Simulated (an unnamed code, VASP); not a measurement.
## Si15BC16: VASP beside the unnamed code

```xyz
32
Lattice="3.0941 -5.3592 0.0000 -6.1882 0.0000 0.0000 0.0000 0.0000 -10.1293" Properties=species:S:1:pos:R:3 pbc="T T T"
B    -0.0004   -1.7866   -0.6693
Si    1.5519   -4.4685   -0.6338
Si   -3.0900   -1.7901   -0.6338
Si   -1.5437   -4.4684   -0.6340
Si   -1.5383   -0.8987   -5.6932
Si    0.0053   -3.5725   -5.6931
Si   -4.6392   -0.8987   -5.6931
Si   -3.0887   -3.5764   -5.6939
Si    1.5334   -2.6722   -3.1284
Si    3.0997   -5.3842   -3.1289
Si   -1.5230   -2.6727   -3.1289
Si    0.0053   -5.3628   -3.1661
Si   -3.0888   -0.0036   -8.2224
Si   -1.5268   -2.6744   -8.2688
Si   -6.1830   -0.0209   -8.2688
Si   -4.6505   -2.6747   -8.2682
C     0.0039   -1.7891   -2.3948
C     1.5479   -4.4715   -2.5293
C    -3.0893   -1.7852   -2.5293
C    -1.5382   -4.4716   -2.5298
C    -1.5396   -0.8980   -7.5970
C     0.0055   -3.5742   -7.5969
C    -4.6377   -0.8981   -7.5969
C    -3.0883   -3.5767   -7.6283
C     0.0054   -0.0091   -5.0426
C     1.5476   -2.6804   -5.0423
C    -3.0887   -0.0037   -5.0621
C    -1.5370   -2.6805   -5.0426
C    -1.4546   -2.6339  -10.1681
C     0.0058   -5.3631  -10.1152
C    -4.7192   -2.6351  -10.1667
C    -3.0879   -5.4630  -10.1681
```

Alike in both runs: functional PBE; k mesh 4 × 4 × 2; occupations gaussian, width 0.01 eV; collinear spin.

The unnamed code relaxed the structure, and its values are those at the end. VASP's run is a single point on that final structure, the one shown.

|  | VASP | unnamed code |
| --- | --- | --- |
| version | VASP 6.6.1 | unnamed code |
| potentials or method | VASP PAW PBE potentials, release 64 (B, Si, C) | scalar-relativistic, plane waves, PAW |
| plane-wave cutoff (eV) | 520 | 420 |
| valence electrons in the cell | 127 | 127 |

|  | VASP | unnamed code | unnamed code less VASP |
| --- | --- | --- | --- |
| gap on the k mesh at the Fermi level (eV) | none | none | - |
| rms of the force components (eV/Å) | 0.003 | 0.000 | -0.0029 |
| net moment per atom (μB) | 0.00 | 0.00 | 0.000 |

A gap of «none» marks a metal or a gap that the smearing closes. The unnamed code's warnings: seeded moment not kept.

Cost of the runs:

|  | VASP | unnamed code |
| --- | --- | --- |
| wall time | not given | 12 min |
| run on | 8 cores (one MPI rank each) | 4 threads |
| processor | Intel Xeon Platinum 8375C (Ice Lake) | Arm Neoverse V2 |
| launch command | `mpirun -np 8 vasp_std > vasp.out` | `dft run input.yaml --threads 4 --pin off --max-ram 8192MiB --backend cpu --events-out ev --progress --plain --runs-dir out` |

Each time is that of a single run on a shared host, so it is rough. The unnamed code's time covers its whole relaxation, of 12 steps. The unnamed code was a development build. These times show the scale of the cost.
